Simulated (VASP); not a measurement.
# InPd (Pmm2) in VASP: notebook

The runs below take InPd through single point, with PBE.

Program: VASP 6.6.1. These are calculated values, not measurements. Logs are shortened: lines on timing, memory, paths and dates and some standing lists are left out, and cuts for length are marked.

## (1) The cell of the first run

The structure is orthorhombic, space group Pmm2 (No. 25). Conventional cell: a = 3.190 Å, b = 3.537 Å, c = 3.190 Å, α = 90.00°, β = 90.00°, γ = 90.00°. In (site symmetry mm2) has 8 Pd at 2.79 to 2.95 Å and 6 In at 3.19 to 3.54 Å within 3.7 Å. Within 3.7 Å of Pd (site symmetry mm2) lie 8 In at 2.79 to 2.95 Å and 6 Pd at 3.19 to 3.54 Å.

## (2) Single point, PBE (atoms displaced along a vibrational mode, the cell strained)

Input file INCAR:

```
SYSTEM = InPd
PREC = Accurate
ENCUT = 520
EDIFF = 1E-6
ISMEAR = 0
SIGMA = 0.15
LREAL = .False.
LASPH = .True.
NELM = 80
ALGO = Fast
ISIF = 2
LWAVE = .False.
LCHARG = .True.
GGA = PE
LELF = .True.
LVHAR = .True.
NBANDS = 18
```

Input file KPOINTS:

```
regular mesh
0
Gamma
  14 14 14
  0 0 0
```

Input file POSCAR:

```
InPd
1.0
    3.1895793701      0.0000000000      0.0000000000
    0.0000000000      3.1895793701      0.0000000000
    0.0000000000      0.0000000000      3.5366320477
In Pd
1 1
Direct
   -0.0215361663      0.0000000000      0.0000000000
    0.5232356657      0.5000000000      0.5000000000
```

Potentials or basis: VASP PAW PBE potentials, release 64 (In_d, Pd).

Launch:

```bash
> cat potpaw_PBE.64/In_d/POTCAR potpaw_PBE.64/Pd/POTCAR > POTCAR
> mpirun -np 1 vasp_std > vasp.out
```

OUTCAR:

```text
SYSTEM = InPd
   PREC = Accurate
   ENCUT = 520
   EDIFF = 1E-6
   ISMEAR = 0
   LREAL = .False.
   LASPH = .True.
   NELM = 80
   ISIF = 2
   GGA = PE

 ion  position               nearest neighbor table
   1  0.978  0.000  0.000-   2 2.79   2 2.79   2 2.79   2 2.79   2 2.95   2 2.95   2 2.95   2 2.95

   2  0.523  0.500  0.500-   1 2.79   1 2.79   1 2.79   1 2.79   1 2.95   1 2.95   1 2.95   1 2.95

  LATTYP: Found a simple tetragonal cell.
 ALAT       =     3.1895793701
 C/A-ratio  =     1.1088082902

  Lattice vectors:

 A1 = (   3.1895793701,   0.0000000000,   0.0000000000)
 A2 = (   0.0000000000,   3.1895793701,   0.0000000000)
 A3 = (   0.0000000000,   0.0000000000,   3.5366320477)

Analysis of symmetry for initial positions (statically):
=====================================================================
 Subroutine PRICEL returns:
 Original cell was already a primitive cell.

 Routine SETGRP: Setting up the symmetry group for a
 simple tetragonal supercell.

 Subroutine GETGRP returns: Found  4 space group operations
 (whereof  4 operations were pure point group operations)
 out of a pool of 16 trial point group operations.

The static configuration has the point symmetry C_2v.

Analysis of symmetry for dynamics (positions and initial velocities):
=====================================================================
 Subroutine PRICEL returns:
 Original cell was already a primitive cell.

 Routine SETGRP: Setting up the symmetry group for a
 simple tetragonal supercell.

 Subroutine GETGRP returns: Found  4 space group operations
 (whereof  4 operations were pure point group operations)
 out of a pool of 16 trial point group operations.

The dynamic configuration has the point symmetry C_2v.

 Subroutine INISYM returns: Found  4 space group operations
 (whereof  4 operations are pure point group operations),
 and found     1 'primitive' translations

----------------------------------------------------------------------------------------

                                     Primitive cell

  volume of cell :      35.9796

  direct lattice vectors                    reciprocal lattice vectors
     3.189579370  0.000000000  0.000000000     0.313520964  0.000000000  0.000000000
     0.000000000  3.189579370  0.000000000     0.000000000  0.313520964  0.000000000
     0.000000000  0.000000000  3.536632048     0.000000000  0.000000000  0.282754888

  length of vectors
     3.189579370  3.189579370  3.536632048     0.313520964  0.313520964  0.282754888

  position of ions in fractional coordinates (direct lattice)
     0.978463834  0.000000000  0.000000000
     0.523235666  0.500000000  0.500000000

  ion indices of the primitive-cell ions
   primitive index   ion index
                 1           1
                 2           2

----------------------------------------------------------------------------------------

 KPOINTS: regular mesh

Automatic generation of k-mesh.
 Grid dimensions read from file:
 generate k-points for:   14   14   14

 Generating k-lattice:

  Cartesian coordinates                     Fractional coordinates (reciprocal lattice)
     0.022394355  0.000000000  0.000000000     0.071428571  0.000000000  0.000000000
     0.000000000  0.022394355  0.000000000     0.000000000  0.071428571  0.000000000
     0.000000000  0.000000000  0.020196778     0.000000000  0.000000000  0.071428571

  Length of vectors
     0.022394355  0.022394355  0.020196778

  Shift w.r.t. Gamma in fractional coordinates (k-lattice)
     0.000000000  0.000000000  0.000000000

 Subroutine IBZKPT returns following result:
 ===========================================

 Found    512 irreducible k-points:

 Following reciprocal coordinates:
            Coordinates               Weight
  0.000000  0.000000  0.000000      1.000000
  0.071429  0.000000  0.000000      2.000000
  0.000000  0.071429  0.000000      2.000000
  0.142857  0.000000  0.000000      2.000000
  0.000000  0.142857  0.000000      2.000000
  0.214286  0.000000  0.000000      2.000000
[... 16 lines left out ...]
  0.357143  0.071429  0.000000      4.000000
 -0.071429  0.357143  0.000000      4.000000
 [... further k-points ...]
   k-points           NKPTS =    512   k-points in BZ     NKDIM =    512   number of bands    NBANDS=     18
   number of dos      NEDOS =    301   number of ions     NIONS =      2
   total plane-waves  NPLWV =  16128
   dimension x,y,z NGX =    24 NGY =   24 NGZ =   28
   dimension x,y,z NGXF=    48 NGYF=   48 NGZF=   56
   ions per type =               1   1
   NGX,Y,Z   is equivalent  to a cutoff of  12.51, 12.51, 13.16 a.u.
   NGXF,Y,Z  is equivalent  to a cutoff of  25.02, 25.02, 26.32 a.u.
 SYSTEM =  InPd
   PREC   = accura    normal or accurate (medium, high low for compatibility)
   ISTART =      0    job   : 0-new  1-cont  2-samecut
   ICHARG =      2    charge: 1-file 2-atom 10-const
   ISPIN  =      1    spin polarized calculation?
   LNONCOLLINEAR =      F non collinear calculations
   LSORBIT =      F    spin-orbit coupling
   LASPH  =      T    aspherical Exc in radial PAW
   ENCUT  =  520.0 eV  38.22 Ry    6.18 a.u.   5.93  5.93  6.58*2*pi/ulx,y,z
   NELM   =     80;   NELMIN=  2; NELMDL= -5     # of ELM steps
   EDIFF  = 0.1E-05   stopping-criterion for ELM
   LREAL  =      F    real-space projection
   EDIFFG = 0.1E-04   stopping-criterion for IOM
   NSW    =      0    number of steps for IOM
   IBRION =     -1    ionic relax: 0-MD 1-quasi-New 2-CG
   NFREE  =      0    steps in history (QN), initial steepest desc. (CG)
   ISIF   =      2    stress and relaxation
   ISYM   =      2    0-nonsym 1-usesym 2-fastsym
   POTIM  = 0.5000    time-step for ionic-motion
   TEBEG  =    0.0;   TEEND  =   0.0 temperature during run
   PSTRESS=    0.0 pullay stress
   NELECT =      23.0000    total number of electrons
   NUPDOWN=      -1.0000    fix difference up-down
   EMIN   =  10.00;   EMAX   =-10.00  energy-range for DOS
   EFERMI =   0.00;   METHOD = LEGACY
   ISMEAR =     0;   SIGMA  =   0.15  broadening in eV -4-tet -1-fermi 0-gaus
   EFERMI_NEDOS =   21; number of points for ismear=-14 and -15
   IALGO  =     68    algorithm
   IMIX   =      4    mixing-type and parameters
     AMIX     =   0.40;   BMIX     =  1.00
     AMIX_MAG =   1.60;   BMIX_MAG =  1.00
  volume/ion in A,a.u.               =      17.99       121.40
  Fermi-wavevector in a.u.,A,eV,Ry     =   1.410258  2.665001 27.059639  1.988827
  Thomas-Fermi vector in A             =   2.532230
   LORBIT       =      0    0 simple, 1 ext, 2 COOP (PROOUT), +10 PAW based schemes
   GGA     = PE    functional components
   LHFCALC =     F    Hartree Fock is set to
   AEXX    =    0.0000 exact exchange contribution
   IVDW    =     0    specifies the selected vdW correction
   LEPSILON=     F    determine dielectric tensor
   LRPA    =     F    only Hartree local field effects (RPA)
 non-spin polarized calculation
 RMM-DIIS sequential band-by-band and
 Gauss-broadening in eV      SIGMA  =   0.15
  energy-cutoff  :      520.00
  volume of cell :       35.98
 maximum number of plane-waves:       996
   NGX = 11   NGY = 11   NGZ = 13

 number of electron      23.0000003 magnetization

 Free energy of the ion-electron system (eV)
  ---------------------------------------------------
  ext. energy  EPLUGINS =         0.00000000
  ---------------------------------------------------
  free energy    TOTEN  =        -8.69865683 eV

  energy without entropy =       -8.68917878  energy(sigma->0) =       -8.69391781

 E-fermi :  10.1178     XC(G=0): -12.0745

 val. band max:       10.1132325544   @ k =  -0.0714   0.3571   0.2143
 cond. band min:      10.1214730765   @ k =   0.5000   0.5000   0.4286
 fundamental gap:      0.0082405221
 Fermi energy:        10.1177930482

 k-point     1 :       0.0000    0.0000    0.0000
  band No.  band energies     occupation
      1      -4.9123      2.00000
      2      -4.7814      2.00000
      3      -4.4603      2.00000
      4      -4.4557      2.00000
      5      -4.4052      2.00000
      6       0.2229      2.00000
[... 10 lines left out ...]
     17      21.1278      0.00000
     18      25.0978      0.00000

 k-point     2 :       0.0714    0.0000    0.0000
  band No.  band energies     occupation
      1      -4.8974      2.00000
      2      -4.7726      2.00000
      3      -4.4634      2.00000
      4      -4.4585      2.00000
      5      -4.4123      2.00000
      6       0.3069      2.00000
[... 10 lines left out ...]
     17      21.7154      0.00000
     18      25.1167      0.00000

 k-point     3 :       0.0000    0.0714    0.0000
  band No.  band energies     occupation
      1      -4.8973      2.00000
      2      -4.7726      2.00000
      3      -4.4679      2.00000
      4      -4.4541      2.00000
      5      -4.4124      2.00000
      6       0.3071      2.00000
[... 10 lines left out ...]
     17      21.8423      0.00000
     18      25.1039      0.00000

 k-point     4 :       0.1429    0.0000    0.0000
  band No.  band energies     occupation
      1      -4.8621      2.00000
      2      -4.7413      2.00000
      3      -4.4848      2.00000
      4      -4.4536      2.00000
      5      -4.4322      2.00000
      6       0.5585      2.00000
[... 375 lines left out ...]
      4      -4.5051      2.00000
      5      -4.4453      2.00000
      6       1.6399      2.00000
[... 10 lines left out ...]
     17      23.0543      0.00000
     18      23.5306      0.00000

 k-point    23 :       0.3571    0.0714    0.0000
  band No.  band energies     occupation
      1      -4.7657      2.00000
      2      -4.5806      2.00000
      3      -4.5341      2.00000
      4      -4.5172      2.00000
      5      -4.4411      2.00000
      6       2.3611      2.00000
[... 10 lines left out ...]
     17      21.6679      0.00000
     18      22.3272      0.00000

 k-point    24 :      -0.0714    0.3571    0.0000
  band No.  band energies     occupation
      1      -4.7674      2.00000
      2      -4.5840      2.00000
      3      -4.5363      2.00000
      4      -4.5134      2.00000
      5      -4.4396      2.00000
      6       2.3698      2.00000
[... 10 lines left out ...]
     17      21.6394      0.00000
     18      22.2911      0.00000

 [... further k-points ...]
[... 5 lines left out ...]
  --------------------------------------------------------------------------------------
  -------------------------------------------------------------------------------------
  Total        0.3706939      0.5036019     -0.0097263      0.0000000      0.0000000      0.0000000
  in kB       16.5070429     22.4254535     -0.4331132      0.0000000      0.0000000      0.0000000
  external PRESSURE =      12.8331278 kB  Pullay stress =       0.0000000 kB

 VOLUME and BASIS-vectors are now :
 -----------------------------------------------------------------------------
  energy-cutoff  :      520.00
  volume of cell :       35.98
      direct lattice vectors                 reciprocal lattice vectors
     3.189579370  0.000000000  0.000000000     0.313520964  0.000000000  0.000000000
     0.000000000  3.189579370  0.000000000     0.000000000  0.313520964  0.000000000
     0.000000000  0.000000000  3.536632048     0.000000000  0.000000000  0.282754888

 POSITION                                       TOTAL-FORCE (eV/Angst)
 -----------------------------------------------------------------------------------
      3.12089      0.00000      0.00000         0.460373      0.000000      0.000000
      1.66890      1.59479      1.76832        -0.460373      0.000000      0.000000
 -----------------------------------------------------------------------------------
    total drift:                               -0.000619      0.000000      0.000000

  FREE ENERGIE OF THE ION-ELECTRON SYSTEM (eV)
  ---------------------------------------------------
  free  energy   TOTEN  =        -8.6986568322 eV

  energy  without entropy=       -8.6891787795  energy(sigma->0) =       -8.69391781
```

Wall time 94 s (1 thread of Intel Xeon 6975P-C (Granite Rapids), shared host); peak memory 0.43 GiB.

What came out:

```
Free energy            : -8.6987 eV
Pressure               : 1.3 GPa
Largest force          : 0.460 eV/Å
Band gap on the k mesh : zero (an odd number of electrons rules out a gap without spin polarisation)
```

Forces in eV/Å, atoms in the order of the input:
```
In   0.460  0.000  0.000
Pd  -0.460  0.000  0.000
```

Levels at points of the mesh, in eV from the Fermi level:
```tsv
k point	band 9	band 10	band 11	band 12	band 13	band 14	band 15	band 16
(0.00, 0.00, 0.00)	-2.31	-2.31	-2.07	2.41	5.11	5.21	7.83	10.87
(0.50, 0.00, 0.00)	-3.57	-2.97	-2.37	-0.78	8.03	8.60	9.17	10.24
(0.00, 0.50, 0.00)	-3.59	-2.94	-2.35	-0.80	8.26	8.63	8.97	9.94
(0.50, 0.50, 0.00)	-2.84	-1.94	-1.85	-1.46	1.62	3.03	8.10	10.24
(0.00, 0.00, 0.50)	-3.00	-2.96	-2.11	-1.80	9.05	9.49	10.38	10.91
(0.50, 0.00, 0.50)	-2.58	-2.51	-2.08	-1.83	1.07	2.13	10.06	11.64
(0.00, 0.50, 0.50)	-2.65	-2.38	-2.07	-1.84	1.07	2.14	10.11	11.72
(0.50, 0.50, 0.50)	-1.87	-1.45	-0.11	3.34	3.60	3.77	3.85	4.28
```

Caveat: the cell differs from its parent crystal (atoms displaced along a vibrational mode, the cell strained); spin-orbit coupling is left out, which moves the levels of the heavy elements.

## (3) Single point, PBE (atoms displaced along a vibrational mode, the cell strained)

Input file INCAR:

```
PREC     = Accurate       # precision mode
ENCUT    = 520            # plane-wave cutoff, eV
EDIFF    = 1E-6           # SCF threshold, eV
ISMEAR   = 0              # smearing method
SIGMA    = 0.15           # smearing width, eV
LREAL    = F              # projectors in reciprocal space
LASPH    = T              # aspherical terms in the spheres
NELM     = 80             # most SCF steps
ALGO     = Fast           # electronic algorithm
ISIF     = 2              # what is computed and relaxed
LWAVE    = F              # write WAVECAR
LCHARG   = F              # write CHGCAR
GGA      = PE             # functional
NBANDS   = 18             # bands
```

Input file KPOINTS:

```
regular mesh
0
Gamma
  14 14 14
```

Input file POSCAR:

```
InPd
1.0
    3.1895793701      0.0000000000      0.0000000000
    0.0000000000      3.1895793701      0.0000000000
    0.0000000000      0.0000000000      3.5366320477
In Pd
1 1
Direct
   -0.0269202079      0.0000000000      0.0000000000
    0.5290445821      0.5000000000      0.5000000000
```

Potentials or basis: VASP PAW PBE potentials, release 64 (In_d, Pd).

Launch:

```bash
> cat potpaw_PBE.64/In_d/POTCAR potpaw_PBE.64/Pd/POTCAR > POTCAR
> mpirun -np 1 vasp_std > vasp.out
```

It took 2.9 min on 1 thread of Intel Xeon Platinum 8259CL at 2.50GHz (Skylake/Cascade Lake), shared host; peak memory 0.43 GiB.

The run converged. Its results:

```yaml
Free_energy: -8.6802 eV
Pressure: 1.7 GPa
Largest_force: 0.576 eV/Å
Band_gap_on_the_k_mesh: zero (an odd number of electrons rules out a gap without spin polarisation)
```

Forces on the atoms (eV/Å):
```
In   0.576  0.000  0.000
Pd  -0.576  0.000  0.000
```

Stress tensor (GPa, compression positive):
```
1.83 0.00 0.00
0.00 2.76 0.00
0.00 0.00 0.57
```

Levels at points of the mesh, in eV from the Fermi level:
| k point | band 10 | band 11 | band 12 | band 13 | band 14 | band 15 |
| --- | --- | --- | --- | --- | --- | --- |
| (0.00, 0.00, 0.00) | -2.32 | -2.08 | 2.41 | 5.11 | 5.26 | 7.83 |
| (0.50, 0.00, 0.00) | -2.97 | -2.37 | -0.77 | 7.94 | 8.59 | 9.26 |
| (0.00, 0.50, 0.00) | -2.93 | -2.34 | -0.81 | 8.27 | 8.63 | 8.97 |
| (0.50, 0.50, 0.00) | -1.95 | -1.81 | -1.47 | 1.62 | 3.02 | 8.13 |
| (0.00, 0.00, 0.50) | -2.95 | -2.11 | -1.81 | 8.89 | 9.50 | 10.43 |
| (0.50, 0.00, 0.50) | -2.52 | -2.06 | -1.83 | 1.06 | 2.12 | 10.08 |
| (0.00, 0.50, 0.50) | -2.35 | -2.04 | -1.85 | 1.07 | 2.14 | 10.15 |
| (0.50, 0.50, 0.50) | -1.45 | -0.10 | 3.22 | 3.53 | 3.77 | 3.86 |

Caveat: the cell differs from its parent crystal (atoms displaced along a vibrational mode, the cell strained); spin-orbit coupling is left out, which moves the levels of the heavy elements.

## (4) Single point, PBE (atoms displaced along a vibrational mode, the cell strained)

Input file INCAR:

```
  PREC = Accurate
  ENCUT = 520
  EDIFF = 1E-6
  ISMEAR = 0
  SIGMA = 0.15
  LREAL = False
  LASPH = True
  NELM = 60
  ALGO = Fast
  ISIF = 2
  LWAVE = False
  LCHARG = False
  GGA = PE
  NBANDS = 18
```

KPOINTS is that of step 3.

Input file POSCAR:

```
InPd
1.0
    3.4209478219      0.0000000000      0.0000000000
    0.0000000000      3.4209478219      0.0000000000
    0.0000000000      0.0000000000      3.0738951443
In Pd
1 1
Direct
   -0.0215361663      0.0000000000      0.0000000000
    0.5232356657      0.5000000000      0.5000000000
```

Launch:

```bash
> cat potpaw_PBE.64/In_d/POTCAR potpaw_PBE.64/Pd/POTCAR > POTCAR
> mpirun -np 1 vasp_std > vasp.out
```

It took 3.6 min on 1 thread of Intel Xeon Platinum 8259CL at 2.50GHz (Skylake/Cascade Lake), shared host; peak memory 0.44 GiB.

It converged, with:

```yaml
Free_energy: -8.6771 eV
Pressure: 1.8 GPa
Largest_force: 0.582 eV/Å
Band_gap_on_the_k_mesh: zero (an odd number of electrons rules out a gap without spin polarisation)
```

Forces on the atoms (eV/Å):
```
In   0.582  0.000  0.000
Pd  -0.582  0.000  0.000
```

Stress tensor (GPa, compression positive):
```
-0.15  0.00  0.00
 0.00  0.73  0.00
 0.00  0.00  4.68
```

Levels at points of the mesh, in eV from the Fermi level:
```
           k point  band 10  band 11  band 12  band 13  band 14  band 15
(0.00, 0.00, 0.00)    -2.14    -2.14     3.20     3.30     6.25     8.04
(0.50, 0.00, 0.00)    -2.76    -2.20    -1.46     8.07     8.91     9.50
(0.00, 0.50, 0.00)    -2.77    -2.18    -1.50     7.67     9.18     9.48
(0.50, 0.50, 0.00)    -2.42    -2.39    -1.93     0.86     1.65    10.89
(0.00, 0.00, 0.50)    -3.37    -2.47    -0.45     8.57     9.17     9.66
(0.50, 0.00, 0.50)    -2.28    -1.79    -1.61     1.45     2.83     8.68
(0.00, 0.50, 0.50)    -2.23    -1.72    -1.63     1.45     2.84     8.74
(0.50, 0.50, 0.50)    -1.50    -0.09     3.10     3.52     3.81     4.12
```

Caveat: the cell differs from its parent crystal (atoms displaced along a vibrational mode, the cell strained); spin-orbit coupling is left out, which moves the levels of the heavy elements.

(Continued in part 2 of 2.)
